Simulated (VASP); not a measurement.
Write the native input for VASP 6.6.1 that does the following.

```yaml
Task: single point
Functional: PBEsol
Potentials_or_basis: VASP PAW PBE potentials, release 64 (Li_sv, Mg)
Cutoff: 520 eV
k_mesh: 4 × 4 × 4
Occupations: methfessel-paxton, width 0.05 eV
Spin: no spin polarisation
Dipole_correction: no
Further_INCAR_settings: ALGO = Normal; EDIFF = 1e-06; NBANDS = 12
```

The structure of LiMg3 lies in POSCAR:

```
LiMg3
1.0
    4.4110700000      0.0000000000      0.0000000000
    0.0000000000      4.4110700000      0.0000000000
    0.0000000000      0.0000000000      4.4110700000
Li Mg
1 3
Direct
    0.9814300000      0.0257800000      0.0261400000
    0.5090600000      0.5052300000      0.0105000000
    0.4875800000      0.9864672378      0.5320500000
    0.9893200000      0.4533000000      0.4869700000
```

These files were run (other wordings do the same):

INCAR

```
SYSTEM = LiMg3
ALGO = Normal
EDIFF = 1E-6
ENCUT = 520
GGA = PS
ISIF = 2
ISMEAR = 1
LASPH = .TRUE.
LCHARG = .TRUE.
LELF = .TRUE.
LREAL = .FALSE.
LVHAR = .TRUE.
LWAVE = .FALSE.
NBANDS = 12
NELM = 100
PREC = Accurate
SIGMA = 0.05
```

KPOINTS

```
k-points
0
G
  4 4 4
  0 0 0
```

Potentials or basis: VASP PAW PBE potentials, release 64 (Li_sv, Mg).

Launch:

```console
$ cat potpaw_PBE.64/Li_sv/POTCAR potpaw_PBE.64/Mg/POTCAR > POTCAR
$ mpirun -np 1 vasp_std > vasp.out
```

It gave:

The largest force is 0.655 eV/Å.

Caveat: the PAW data sets were made with another functional, which shifts forces and pressure a little.

Run time: 24 s on 1 thread of Intel(R) Xeon(R) Platinum 8375C CPU @ 2.90GHz (Ice Lake), on a shared host, peak memory 0.21 GiB.
